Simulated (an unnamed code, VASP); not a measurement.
# Two plane-wave programs on Cs3LaF2

```
Cs La F
1.0
     8.46569    0.00000    0.00000
    -4.23284    7.33150    0.00000
     0.00000    0.00000    3.72048
Cs La F
3 1 2
Direct
  0.50000 0.00000 0.00000
  0.00000 0.50000 0.00000
  0.50000 0.50000 0.00000
  0.00000 0.00000 0.50000
  0.33333 0.66667 0.50000
  0.66667 0.33333 0.50000
```

Alike in both runs: functional PBE; k mesh 6 × 6 × 10; occupations gaussian, width 0.1 eV; no spin polarisation.

The unnamed code relaxed the structure, and its values are those at the end. VASP's run is a single point on that final structure, the one shown.

|  | VASP | unnamed code |
| --- | --- | --- |
| version | VASP 6.6.1 | unnamed code |
| potentials or method | VASP PAW PBE potentials, release 64 (Cs_sv, La, F) | scalar-relativistic, plane waves, PAW |
| plane-wave cutoff (eV) | 520 | 420 |
| valence electrons in the cell | 52 | 52 |

|  | VASP | unnamed code | unnamed code less VASP |
| --- | --- | --- | --- |
| gap on the k mesh at the Fermi level (eV) | none | none | - |
| pressure (GPa) | 0.0 | 0.0 | 0.00 |

A gap of «none» marks a metal or a gap that the smearing closes.

Spin-orbit coupling is off throughout.

Cost of the runs:

|  | unnamed code | VASP |
| --- | --- | --- |
| wall time | 82 s | not given |
| run on | 1 thread | 1 core |
| processor | Intel Xeon Platinum 8223CL (Skylake/Cascade Lake) | virtual AMD Turin |
| launch command | `dft run input.yaml --threads 1 --pin off --max-ram 2560MiB --backend cpu --events-out ev --progress --plain --runs-dir out` | `mpirun -np 1 vasp_std > vasp.out` |

Each time is that of a single run on a shared host, so it is rough. The unnamed code's time covers its whole relaxation, of 4 steps. The unnamed code was a development build. These times show the scale of the cost.
